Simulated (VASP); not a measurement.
# ZrC3 (Fm-3m) in VASP: a series of runs

ZrC3 is run at these levels: PBE; tasks: single point, relaxation of cell and atoms.

All numbers are computed with VASP 6.6.1; they aren't measurements. Logs are shortened: lines on timing, memory, paths and dates and some standing lists are left out, and cuts for length are marked.

### 1 The cell of the first run

Symmetry: Fm-3m, No. 225, cubic system. The conventional cell has a = 5.469 Å, b = 5.469 Å, c = 5.469 Å, α = 90.00°, β = 90.00°, γ = 90.00°. Within 3.1 Å of Zr (site symmetry m-3m) lie 14 C at 2.37 to 2.73 Å. C (site symmetry m-3m) has 8 C at 2.37 Å and 6 Zr at 2.73 Å within 3.1 Å. C (site symmetry -43m) has 4 Zr at 2.37 Å and 10 C at 2.37 to 2.73 Å within 3.1 Å.

### 2 Single point, PBE

The input, INCAR:

```
SYSTEM = ZrC3
  PREC = Accurate
  ENCUT = 600
  EDIFF = 1E-6
  ISMEAR = 0
  SIGMA = 0.1
  LREAL = .FALSE.
  LASPH = .TRUE.
  NELM = 120
  ALGO = Normal
  ISIF = 2
  LWAVE = .FALSE.
  LCHARG = .FALSE.
  GGA = PE
  NBANDS = 20
  GGA_COMPAT = .FALSE.
```

The input, KPOINTS:

```
Automatic mesh
0
G
  6 6 6
  0 0 0
```

The input, POSCAR:

```
ZrC3
1.0
    0.0000000000      2.7342692306      2.7342692306
    2.7342692306      0.0000000000      2.7342692306
    2.7342692306      2.7342692306      0.0000000000
Zr C
1 3
Direct
    0.0000000000      0.0000000000      0.0000000000
    0.5000000000      0.5000000000      0.5000000000
    0.2500000000      0.2500000000      0.2500000000
    0.7500000000      0.7500000000      0.7500000000
```

Potentials or basis: VASP PAW PBE potentials, release 64 (Zr_sv, C).

Command:

```sh
cat potpaw_PBE.64/Zr_sv/POTCAR potpaw_PBE.64/C/POTCAR > POTCAR
mpirun -np 1 vasp_std > vasp.out
```

OUTCAR:

```text
SYSTEM = ZrC3
   PREC = Accurate
   ENCUT = 600
   EDIFF = 1E-6
   ISMEAR = 0
   LREAL = .FALSE.
   LASPH = .TRUE.
   NELM = 120
   ISIF = 2
   GGA = PE

 ion  position               nearest neighbor table
   1  0.000  0.000  0.000-   3 2.37   4 2.37   4 2.37   4 2.37   4 2.37   3 2.37   3 2.37   3 2.37
                             2 2.73   2 2.73   2 2.73   2 2.73   2 2.73   2 2.73
   2  0.500  0.500  0.500-   1 2.73   1 2.73   1 2.73   1 2.73   1 2.73   1 2.73
   3  0.250  0.250  0.250-   1 2.37   1 2.37   1 2.37   1 2.37
   4  0.750  0.750  0.750-   1 2.37   1 2.37   1 2.37   1 2.37

  LATTYP: Found a face centered cubic cell.
 ALAT       =     5.4685384612

  Lattice vectors:

 A1 = (   0.0000000000,   2.7342692306,   2.7342692306)
 A2 = (   2.7342692306,   0.0000000000,   2.7342692306)
 A3 = (   2.7342692306,   2.7342692306,   0.0000000000)

Analysis of symmetry for initial positions (statically):
=====================================================================
 Subroutine PRICEL returns:
 Original cell was already a primitive cell.

 Routine SETGRP: Setting up the symmetry group for a
 face centered cubic supercell.

 Subroutine GETGRP returns: Found 48 space group operations
 (whereof 48 operations were pure point group operations)
 out of a pool of 48 trial point group operations.

The static configuration has the point symmetry O_h .

Analysis of symmetry for dynamics (positions and initial velocities):
=====================================================================
 Subroutine PRICEL returns:
 Original cell was already a primitive cell.

 Routine SETGRP: Setting up the symmetry group for a
 face centered cubic supercell.

 Subroutine GETGRP returns: Found 48 space group operations
 (whereof 48 operations were pure point group operations)
 out of a pool of 48 trial point group operations.

The dynamic configuration has the point symmetry O_h .

 Subroutine INISYM returns: Found 48 space group operations
 (whereof 48 operations are pure point group operations),
 and found     1 'primitive' translations

----------------------------------------------------------------------------------------

                                     Primitive cell

  volume of cell :      40.8840

  direct lattice vectors                    reciprocal lattice vectors
     0.000000000  2.734269231  2.734269231    -0.182864216  0.182864216  0.182864216
     2.734269231  0.000000000  2.734269231     0.182864216 -0.182864216  0.182864216
     2.734269231  2.734269231  0.000000000     0.182864216  0.182864216 -0.182864216

  length of vectors
[... 79 lines left out ...]
   EDIFFG = 0.1E-04   stopping-criterion for IOM
   NSW    =      0    number of steps for IOM
   IBRION =     -1    ionic relax: 0-MD 1-quasi-New 2-CG
   NFREE  =      0    steps in history (QN), initial steepest desc. (CG)
   ISIF   =      2    stress and relaxation
   ISYM   =      2    0-nonsym 1-usesym 2-fastsym
   POTIM  = 0.5000    time-step for ionic-motion
   TEBEG  =    0.0;   TEEND  =   0.0 temperature during run
   PSTRESS=    0.0 pullay stress
   NELECT =      24.0000    total number of electrons
   NUPDOWN=      -1.0000    fix difference up-down
   EMIN   =  10.00;   EMAX   =-10.00  energy-range for DOS
   EFERMI =   0.00;   METHOD = LEGACY
   ISMEAR =     0;   SIGMA  =   0.10  broadening in eV -4-tet -1-fermi 0-gaus
   EFERMI_NEDOS =   21; number of points for ismear=-14 and -15
   IALGO  =     38    algorithm
   IMIX   =      4    mixing-type and parameters
     AMIX     =   0.40;   BMIX     =  1.00
     AMIX_MAG =   1.60;   BMIX_MAG =  1.00
  volume/ion in A,a.u.               =      10.22        68.97
  Fermi-wavevector in a.u.,A,eV,Ry     =   1.370758  2.590356 25.565023  1.878976
  Thomas-Fermi vector in A             =   2.496515
   LORBIT       =      0    0 simple, 1 ext, 2 COOP (PROOUT), +10 PAW based schemes
   GGA     = PE    functional components
   LHFCALC =     F    Hartree Fock is set to
   AEXX    =    0.0000 exact exchange contribution
   IVDW    =     0    specifies the selected vdW correction
   LEPSILON=     F    determine dielectric tensor
   LRPA    =     F    only Hartree local field effects (RPA)
 non-spin polarized calculation
 Gauss-broadening in eV      SIGMA  =   0.10
  energy-cutoff  :      600.00
  volume of cell :       40.88
 maximum number of plane-waves:      1380
   NGX = 15   NGY = 15   NGZ = 15

 number of electron      24.0000000 magnetization

 Free energy of the ion-electron system (eV)
  ---------------------------------------------------
  ext. energy  EPLUGINS =         0.00000000
  ---------------------------------------------------
  free energy    TOTEN  =       -27.43122583 eV

  energy without entropy =      -27.42771714  energy(sigma->0) =      -27.42947148

 E-fermi :   8.7500     XC(G=0): -12.3259

 val. band max:        8.7014998160   @ k =  -0.1667   0.1667   0.0000
 cond. band min:       8.9076019435   @ k =   0.3333   0.1667   0.0000
 fundamental gap:      0.2061021275
 Fermi energy:         8.7500169726

 k-point     1 :       0.0000    0.0000    0.0000
  band No.  band energies     occupation
      1     -39.8171      2.00000
      2     -17.8353      2.00000
      3     -17.8353      2.00000
      4     -17.8353      2.00000
      5      -5.6670      2.00000
      6       1.7855      2.00000
[... 357 lines left out ...]
     19      15.2772      0.00000
     20      15.3817      0.00000

------------------------ aborting loop because EDIFF is reached ----------------------------------------

  FORCE on cell =-STRESS in cart. coord.  units (eV):
  Direction    XX          YY          ZZ          XY          YZ          ZX
  --------------------------------------------------------------------------------------
  -------------------------------------------------------------------------------------
  Total       -0.0282175     -0.0282175     -0.0282175      0.0000000      0.0000000     -0.0000000
  in kB       -1.1057979     -1.1057979     -1.1057979      0.0000000      0.0000000     -0.0000000
  external PRESSURE =      -1.1057979 kB  Pullay stress =       0.0000000 kB

 VOLUME and BASIS-vectors are now :
 -----------------------------------------------------------------------------
  energy-cutoff  :      600.00
  volume of cell :       40.88
      direct lattice vectors                 reciprocal lattice vectors
     0.000000000  2.734269231  2.734269231    -0.182864216  0.182864216  0.182864216
     2.734269231  0.000000000  2.734269231     0.182864216 -0.182864216  0.182864216
     2.734269231  2.734269231  0.000000000     0.182864216  0.182864216 -0.182864216

 POSITION                                       TOTAL-FORCE (eV/Angst)
 -----------------------------------------------------------------------------------
      0.00000      0.00000      0.00000        -0.000000      0.000000      0.000000
      2.73427      2.73427      2.73427        -0.000000      0.000000      0.000000
      1.36713      1.36713      1.36713         0.000000      0.000000      0.000000
      4.10140      4.10140      4.10140        -0.000000     -0.000000     -0.000000
 -----------------------------------------------------------------------------------
    total drift:                                0.000000     -0.000000      0.000000

  FREE ENERGIE OF THE ION-ELECTRON SYSTEM (eV)
  ---------------------------------------------------
  free  energy   TOTEN  =       -27.4312258259 eV

  energy  without entropy=      -27.4277171420  energy(sigma->0) =      -27.42947148
```

OSZICAR:

```text
N       E                     dE             d eps       ncg     rms          rms(c)
DAV:   1     0.143857329751E+03    0.14386E+03   -0.13988E+04   640   0.132E+03
DAV:   2    -0.211757789345E+02   -0.16503E+03   -0.16030E+03   780   0.299E+02
DAV:   3    -0.296136886720E+02   -0.84379E+01   -0.83285E+01   956   0.567E+01
DAV:   4    -0.298324771821E+02   -0.21879E+00   -0.21826E+00   832   0.751E+00
DAV:   5    -0.298370566013E+02   -0.45794E-02   -0.45738E-02   848   0.101E+00    0.210E+01
DAV:   6    -0.275950918804E+02    0.22420E+01   -0.11380E+01   692   0.167E+01    0.831E+00
DAV:   7    -0.274652478646E+02    0.12984E+00   -0.24978E+00   896   0.614E+00    0.501E+00
DAV:   8    -0.274288625359E+02    0.36385E-01   -0.24531E-01   784   0.217E+00    0.258E+00
DAV:   9    -0.274317004802E+02   -0.28379E-02   -0.28456E-02   760   0.125E+00    0.161E-01
DAV:  10    -0.274312027987E+02    0.49768E-03   -0.31833E-03   768   0.276E-01    0.683E-02
DAV:  11    -0.274312247316E+02   -0.21933E-04   -0.34237E-04   792   0.115E-01    0.162E-02
DAV:  12    -0.274312266681E+02   -0.19365E-05   -0.11117E-05   844   0.236E-02    0.474E-03
DAV:  13    -0.274312258259E+02    0.84222E-06   -0.11705E-06   472   0.941E-03
   1 F= -.27431226E+02 E0= -.27429471E+02  d E =-.350868E-02
```

It took 26 s on 1 thread of Intel Xeon 8259CL, shared host; peak memory 0.18 GiB.

Results:

```yaml
Free_energy: -27.4312 eV
Pressure: -0.1 GPa
Band_gap_on_the_k_mesh: zero (bands 12 and 13 overlap by 2.53 eV)
```

### 3 Single point, PBE

This run uses another cell than the first one, of 11.13 Å³/atom.

The input, INCAR:

```
SYSTEM = ZrC3
ALGO     = Normal         ! electronic algorithm
EDIFF    = 1E-6           ! SCF threshold, eV
ENCUT    = 600            ! plane-wave cutoff, eV
GGA      = PE             ! functional
GGA_COMPAT= .False.      
ISIF     = 2              ! what is computed and relaxed
ISMEAR   = 0              ! smearing method
LASPH    = .True.         ! aspherical terms in the spheres
LCHARG   = .True.         ! write CHGCAR
LELF     = .True.         ! ELF
LREAL    = .False.        ! projectors in reciprocal space
LVHAR    = .True.       
LWAVE    = .False.        ! write WAVECAR
NBANDS   = 20             ! bands
NELM     = 120            ! most SCF steps
PREC     = Accurate       ! precision mode
SIGMA    = 0.1            ! smearing width, eV
```

The input, KPOINTS:

```
k-points
0
Gamma
  6 6 6
  0 0 0
```

The input, POSCAR:

```
ZrC3
1.0
    0.0000000000      2.8126576985      2.8126576985
    2.8126576985      0.0000000000      2.8126576985
    2.8126576985      2.8126576985      0.0000000000
Zr C
1 3
Direct
    0.0000000000      0.0000000000      0.0000000000
    0.5000000000      0.5000000000      0.5000000000
    0.2500000000      0.2500000000      0.2500000000
    0.7500000000      0.7500000000      0.7500000000
```

Potentials or basis: VASP PAW PBE potentials, release 64 (Zr_sv, C).

Command:

```sh
cat potpaw_PBE.64/Zr_sv/POTCAR potpaw_PBE.64/C/POTCAR > POTCAR
mpirun -np 1 vasp_std > vasp.out
```

It took 32 s on 1 thread of Intel Xeon 8259CL, shared host; peak memory 0.18 GiB.

The run converged. Its results:

| Item | Value |
| --- | --- |
| Free energy | -27.2722 eV |
| Pressure | -13.3 GPa |
| Band gap on the k mesh | zero (bands 12 and 13 overlap by 2.24 eV) |

Levels at points of the mesh, in eV from the Fermi level:
| k point | band 9 | band 10 | band 11 | band 12 | band 13 | band 14 | band 15 | band 16 |
| --- | --- | --- | --- | --- | --- | --- | --- | --- |
| (0.00, 0.00, 0.00) | -4.13 | -4.13 | -1.72 | -1.72 | -1.72 | 1.42 | 1.42 | 2.89 |
| (0.50, 0.00, 0.00) | -4.54 | -1.99 | -0.58 | -0.58 | 0.39 | 0.39 | 1.41 | 3.26 |
| (0.50, 0.50, 0.00) | -4.25 | -1.70 | -0.26 | -0.26 | 1.53 | 2.29 | 2.58 | 3.30 |

Caveat: the cell stands under tension.

### 4 Relaxation of cell and atoms, PBE

This run uses another cell than the first one, of 11.13 Å³/atom.

The input, INCAR:

```
ALGO     = Normal         # electronic algorithm
EDIFF    = 1E-7           # SCF threshold, eV
EDIFFG   = -0.04          # ionic threshold
ENCUT    = 600            # plane-wave cutoff, eV
GGA      = PE             # functional
GGA_COMPAT= False        
IBRION   = 2              # ionic algorithm
ISIF     = 3              # what is computed and relaxed
ISMEAR   = 0              # smearing method
LASPH    = True           # aspherical terms in the spheres
LCHARG   = False          # write CHGCAR
LREAL    = False          # projectors in reciprocal space
LWAVE    = False          # write WAVECAR
NELM     = 120            # most SCF steps
NELMIN   = 4            
NSW      = 90             # ionic steps
PREC     = Accurate       # precision mode
SIGMA    = 0.1            # smearing width, eV
```

The input, KPOINTS:

```
k-points
0
Gamma
  6 6 6
```

POSCAR is that of step 3.

Command:

```sh
cat potpaw_PBE.64/Zr_sv/POTCAR potpaw_PBE.64/C/POTCAR > POTCAR
mpirun -np 1 vasp_std > vasp.out
```

Wall time 67 s (1 thread of Intel Xeon 8259CL, shared host); peak memory 0.19 GiB.

The run converged. Its results:

| Property | Result |
| --- | --- |
| Free energy | -27.4354 eV |
| Relaxed volume | 10.22 Å³/atom |
| Relaxed cell | a = 3.866 Å, b = 3.866 Å, c = 3.866 Å, α = 60.00°, β = 60.00°, γ = 60.00° |
| Space group after relaxing (to 0.1 Å) | Fm-3m (No. 225) |
| Energy gained by relaxing | 40.8 meV/atom |
| Ionic steps | 3 |
| Pressure after relaxing | 0.0 GPa |
| Band gap on the k mesh | zero (bands 12 and 13 overlap by 2.54 eV) |

Step by step:
```csv
step,energy change (eV),largest force (eV/Å),pressure (GPa),volume (Å³)
1,0.0000,0.0000,-13.29,44.50
2,-0.0993,0.0000,10.50,38.82
3,-0.1633,0.0000,-0.04,40.86
```

Final structure:
```
Zr C
1.0
     0.00000    2.73374    2.73374
     2.73374    0.00000    2.73374
     2.73374    2.73374    0.00000
Zr C
1 3
Direct
  0.00000 0.00000 0.00000
  0.50000 0.50000 0.50000
  0.25000 0.25000 0.25000
  0.75000 0.75000 0.75000
```

Levels at points of the mesh, in eV from the Fermi level:
```tsv
k point	band 8	band 9	band 10	band 11	band 12	band 13	band 14	band 15	band 16
(0.00, 0.00, 0.00)	-4.61	-4.61	-4.61	-2.01	-2.01	-2.01	1.39	1.39	3.19
(0.50, 0.00, 0.00)	-5.06	-5.06	-2.04	-0.67	-0.67	0.34	0.34	1.62	3.59
(0.50, 0.50, 0.00)	-4.60	-4.60	-1.59	-0.35	-0.35	1.77	2.38	2.74	3.54
```

(Part 1 of 2 ends here.)
